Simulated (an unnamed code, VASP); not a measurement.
# C in VASP and in the unnamed code

```
C
1.0
     2.98190    0.00000    0.00000
     0.00000    2.98190    0.00000
     0.00000    0.00000    2.30214
C
4
Direct
  0.33849 0.00000 0.75000
  0.66151 0.00000 0.25000
  0.00000 0.33849 0.00000
  0.00000 0.66151 0.50000
```

Alike in both runs: task relaxation of cell and atoms; functional PBE; k mesh 6 × 6 × 8; occupations gaussian, width 0.1 eV; no spin polarisation.

```csv
,VASP,unnamed code
version,VASP 6.6.1,unnamed code
potentials or method,"VASP PAW PBE potentials, release 64 (C)","scalar-relativistic, plane waves, PAW"
plane-wave cutoff (eV),600,420
valence electrons in the cell,16,16
```

The unnamed code gave:

* gap on the k mesh at the Fermi level, each at its own relaxed structure (eV): 1.08
* relaxed volume (Å³/atom): 5.91
* relaxed length of the cell vector where the two differ most in proportion (Å): 2.452

Estimate VASP's values.

gap on the k mesh at the Fermi level, each at its own relaxed structure (eV): 1.06; relaxed volume (Å³/atom): 5.91; relaxed length of the cell vector where the two differ most in proportion (Å): 2.453.

Noted on VASP's run: the volume moved by over 15 %.

Cost of the runs:

|  | VASP | unnamed code |
| --- | --- | --- |
| wall time | not given | 16 s |
| run on | 1 core | 1 thread |
| processor | Intel Xeon 6975P-C (Granite Rapids) | Arm Neoverse V1 |
| launch command | `mpirun -np 1 vasp_std > vasp.out` | `dft run input.yaml --threads 1 --pin off --max-ram 2560MiB --backend cpu --events-out ev --progress --plain --runs-dir out` |

Each run was timed once on a shared host, so it is rough. The unnamed code's time covers its whole relaxation, of 9 steps. The unnamed code was a development build. These times show the scale of the cost.
